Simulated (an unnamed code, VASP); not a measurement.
**Mg3CdSe4: VASP beside the unnamed code**

File POSCAR:

```
Mg3CdSe4
1.0
   -2.7677918182      2.7677918182      5.5452788832
    2.7677918182     -2.7677918182      5.5452788832
    2.7677918182      2.7677918182     -5.5452788832
Mg Se Cd
3 4 1
Direct
    0.7500000000      0.2500000000      0.5000000000
    0.0000000000      0.0000000000      0.0000000000
    0.2500000000      0.7500000000      0.5000000000
    0.5000000000      0.0000000000      0.5000000000
    0.7561266740      0.7561266740      0.0000000000
    0.0000000000      0.5000000000      0.5000000000
    0.2438733260      0.2438733260      0.0000000000
    0.5000000000      0.5000000000      0.0000000000
```

INCAR.step1

```
ALGO = Normal
EDIFF = 1E-4
ENCUT = 520
GGA = PE
ISMEAR = 0
LASPH = True
LCHARG = False
LREAL = False
LWAVE = True
NBANDS = 31
NELM = 80
PREC = Accurate
SIGMA = 0.01
```

File INCAR.step2:

```
ALGO = Normal
EDIFF = 1E-6
ENCUT = 520
ISIF = 2
ISMEAR = 0
ISTART = 1
LASPH = True
LCHARG = False
LMIXTAU = True
LREAL = False
LWAVE = False
METAGGA = R2SCAN
NBANDS = 31
NELM = 80
PREC = Accurate
SIGMA = 0.01
```

File KPOINTS:

```
k-points
0
Gamma
  6 6 6
```

Input for the unnamed code:

```yaml
crystal:
  lattice:
    - [-2.7677918182, 2.7677918182, 5.5452788832]
    - [2.7677918182, -2.7677918182, 5.5452788832]
    - [2.7677918182, 2.7677918182, -5.5452788832]
  atoms:
    - { symbol: Mg, position: [0.75, 0.25, 0.5] }
    - { symbol: Se, position: [0.5, 0.0, 0.5] }
    - { symbol: Mg, position: [0.0, 0.0, 0.0] }
    - { symbol: Se, position: [0.756126674, 0.756126674, 0.0] }
    - { symbol: Mg, position: [0.25, 0.75, 0.5] }
    - { symbol: Se, position: [0.0, 0.5, 0.5] }
    - { symbol: Cd, position: [0.5, 0.5, 0.0] }
    - { symbol: Se, position: [0.243873326, 0.243873326, 0.0] }
kpoints:
  mp_grid: { grid: [6, 6, 6] }
  band_path:
    path:
      - [0.0, 0.0, 0.0]
      - [0.0, 0.0, 0.5]
      - [0.25, 0.25, 0.25]
      - [0.0, 0.5, 0.0]
      - [0.5, 0.5, -0.5]
      - [0.3122816437, 0.6877183563, -0.3122816437]
      - [-0.3122816437, 0.3122816437, 0.3122816437]
      - [-0.1245632875, 0.1245632875, 0.5]
      - [0.5, 0.5, -0.1245632875]
    npoints: 1
hamiltonian:
  xc: r2scan
scf:
  occupations: { method: fixed }
  n_extra_bands: 6
output:
  forces: true
  stress: true
  eigenvalues: true
```

Alike in both runs: task single point; functional r2SCAN; k mesh 6 × 6 × 6; no spin polarisation.

|  | VASP | unnamed code |
| --- | --- | --- |
| version | VASP 6.6.1 | unnamed code |
| potentials or method | VASP PAW PBE potentials, release 64 (Mg, Se, Cd) | plane waves, PAW |
| plane-wave cutoff (eV) | 520 | 500 |
| occupations | gaussian, width 0.01 eV | fixed |
| valence electrons in the cell | 42 | 114 |

```tsv
	VASP	unnamed code	unnamed code less VASP
gap on the k mesh at the Fermi level (eV)	0.77	0.80	+0.024
pressure (GPa)	-0.1	0.0	+0.09
rms of the force components (eV/Å)	0.010	0.001	-0.0089
```

VASP's potentials were made for PBE, not for r2SCAN. VASP's potentials hold 42 valence electrons a cell and the unnamed code's 114, so a difference there can come from the potentials and not from the codes.

Cost of the runs:

|  | VASP | unnamed code |
| --- | --- | --- |
| wall time | not given | 17 s |
| run on | 1 core | 2 threads |
| processor | Intel Xeon 6975P-C (Granite Rapids) | AMD EPYC 7R13 (Zen 3) |
| launch command | `mpirun -np 1 vasp_std > vasp.out` | `dft run input.yaml --threads 2 --pin off --max-ram 28569MiB --backend cpu --events-out ev --progress --plain --runs-dir out` |

Each time is that of a single run on a shared host, so it is rough. A time includes anything else that the run computed. The unnamed code was a development build. These times show the scale of the cost.
